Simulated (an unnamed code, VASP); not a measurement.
**One calculation of Ca4As, two programs**

```
Ca As
1.0
     5.95839    0.00000    0.00000
     0.00000    5.95839    0.00000
     0.00000    0.00000    5.95839
Ca As
4 1
Cartesian
  1.5992 1.5992 1.5992
  4.3592 4.3592 1.5992
  4.3592 1.5992 4.3592
  1.5992 4.3592 4.3592
  0.0000 0.0000 0.0000
```

Change from the starting cell: ordered vacancies on the anion sites of cuprite (P-43m, No. 215).

Alike in both runs: functional PBE; k mesh 6 × 6 × 6; occupations gaussian, width 0.1 eV; no spin polarisation.

The unnamed code relaxed the structure, and its values are those at the end. VASP's run is a single point on that final structure, the one shown.

```csv
,VASP,unnamed code
version,VASP 6.6.1,unnamed code
potentials or method,"VASP PAW PBE potentials, release 64 (Ca_sv, As)","scalar-relativistic, plane waves, PAW"
plane-wave cutoff (eV),520,420
valence electrons in the cell,45,55
```

VASP gave:

```
gap on the k mesh at the Fermi level (eV) : none
pressure (GPa)                            : 0.1
rms of the force components (eV/Å)        : 0.004
```

**Question.** Estimate the unnamed code's values.

**Answer.** gap on the k mesh at the Fermi level (eV): none; pressure (GPa): 0.0; rms of the force components (eV/Å): 0.004.

A gap of «none» marks a metal or a gap that the smearing closes. With one functional, cell and mesh, what is left measures potentials, basis and numerics. VASP's potentials hold 45 valence electrons a cell and the unnamed code's 55, so a difference there can come from the potentials and not from the codes.

Cost of the runs:

|  | unnamed code | VASP |
| --- | --- | --- |
| wall time | 32 s | not given |
| run on | 1 thread | 1 core |
| processor | Arm Neoverse V1 | Intel Xeon 8259CL |
| launch command | `dft run input.yaml --threads 1 --pin off --max-ram 2048MiB --backend cpu --events-out ev --progress --plain --runs-dir out` | `mpirun -np 1 vasp_std > vasp.out` |

Each time is that of a single run on a host shared with other jobs, which can slow it. The unnamed code's time covers its whole relaxation, of 2 steps. The unnamed code was a development build. These times show the scale of the cost.
